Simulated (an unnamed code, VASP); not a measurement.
## One calculation of B4As3N, two programs

```
N B As
1.0
     4.51548    0.00000    0.00000
     0.00000    4.51548    0.00000
     0.00000    0.00000    4.51548
N B As
1 4 3
Direct
  0.00000 0.00000 0.00000
  0.77843 0.77843 0.77843
  0.22157 0.22157 0.77843
  0.22157 0.77843 0.22157
  0.77843 0.22157 0.22157
  0.50000 0.50000 0.00000
  0.50000 0.00000 0.50000
  0.00000 0.50000 0.50000
```

Alike in both runs: task single point; functional r2SCAN; k mesh 6 × 6 × 6; no spin polarisation.

|  | VASP | unnamed code |
| --- | --- | --- |
| version | VASP 6.6.1 | unnamed code |
| potentials or method | VASP PAW PBE potentials, release 64 (N, B, As) | plane waves, PAW |
| plane-wave cutoff (eV) | 520 | 500 |
| occupations | gaussian, width 0.01 eV | fixed |
| valence electrons in the cell | 32 | 62 |

```csv
,VASP,unnamed code,unnamed code less VASP
gap on the k mesh at the Fermi level (eV),0.31,0.30,-0.008
pressure (GPa),0.4,0.0,-0.44
rms of the force components (eV/Å),0.009,0.001,-0.0082
```

VASP's potentials were made for PBE, not for r2SCAN. VASP's potentials hold 32 valence electrons a cell and the unnamed code's 62, so a difference there can come from the potentials and not from the codes.

Run times:

- unnamed code: 5.5 s of wall time on 4 threads of an Arm Neoverse V1, started by `dft run input.yaml --threads 4 --pin off --max-ram 6451MiB --backend cpu --events-out ev --progress --plain --runs-dir out`.

Each time is that of a single run on a shared host, so it is rough. A run may also have computed things that aren't shown. The unnamed code was a development build. These times show the scale of the cost.
